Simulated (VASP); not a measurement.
Wanted: the native input for a VASP 6.6.1 run.

```yaml
Task: relaxation of cell and atoms
Functional: PBE
Potentials_or_basis: VASP PAW PBE potentials, release 64 (Mn_pv, Al, Cu)
Cutoff: 600 eV
k_mesh: 6 × 6 × 4
Occupations: gaussian, width 0.1 eV
Spin: collinear spin, ferromagnetic start
Starting_moments: "[4.0, 4.0, 0.0, 0.0, 0.0] μB"
Dipole_correction: no
Further_INCAR_settings: ALGO = Fast; EDIFF = 1e-06; IBRION = 2; EDIFFG = -0.04; NSW = 90; ISIF = 3
```

The structure of Mn2Al2Cu lies in POSCAR:

```
Mn2Al2Cu
1.0
    3.5856413500      0.0000000000      0.0000000000
   -1.7928206800      3.1052565000      0.0000000000
    0.0000000000      0.0000000000      6.0938269200
Mn Al Cu
2 2 1
Direct
    0.0000000000      0.0000000000      0.0000000000
    0.3333333300      0.6666666700      0.5000000000
    0.6666666700      0.3333333300      0.7368431900
    0.6666666700      0.3333333300      0.2631568100
    0.3333333300      0.6666666700      0.0000000000
```

The cell was generated, and may not be a known phase.

The input as run:

INCAR

```
SYSTEM = Mn2Al2Cu
  PREC = Accurate
  ENCUT = 600
  EDIFF = 1E-6
  ISMEAR = 0
  SIGMA = 0.1
  LREAL = .False.
  LASPH = .True.
  NELM = 150
  ALGO = Fast
  ISIF = 3
  LWAVE = .False.
  LCHARG = .False.
  ISPIN = 2
  MAGMOM = 4 4 0 0 0
  LORBIT = 11
  LMAXMIX = 4
  GGA = PE
  IBRION = 2
  NSW = 90
  EDIFFG = -0.04
```

KPOINTS

```
Automatic mesh
0
Gamma
  6 6 4
  0 0 0
```

Potentials or basis: VASP PAW PBE potentials, release 64 (Mn_pv, Al, Cu).

Command:

```bash
$ cat potpaw_PBE.64/Mn_pv/POTCAR potpaw_PBE.64/Al/POTCAR potpaw_PBE.64/Cu/POTCAR > POTCAR
$ mpirun -np 1 vasp_std > vasp.out
```

It gave:

| Property | Result |
| --- | --- |
| Relaxed volume | 15.54 Å³/atom |
| Relaxed cell | a = 4.143 Å, b = 4.143 Å, c = 5.229 Å, α = 90.00°, β = 90.00°, γ = 120.00° |
| Space group after relaxing (to 0.1 Å) | P-6m2 (No. 187) |
| Energy gained by relaxing | 487.4 meV/atom |
| Ionic steps | 14 |
| Pressure after relaxing | 0.0 GPa |
| Net moment | -6.85 μB per cell |
| Site moments | Mn -3.39, -3.43; Al +0.06; Cu -0.10 μB |
| Valence electrons inside the program's atomic spheres | Mn 11.62, 11.50; Al 0.80; Cu 10.12 |

Caveat: a cell axis changed by over 15 % at a fixed basis, so the end point is rough.

Wall time 49 min on 1 thread of Intel Xeon 8259CL, with other jobs on the host, peak memory 0.3 GiB.
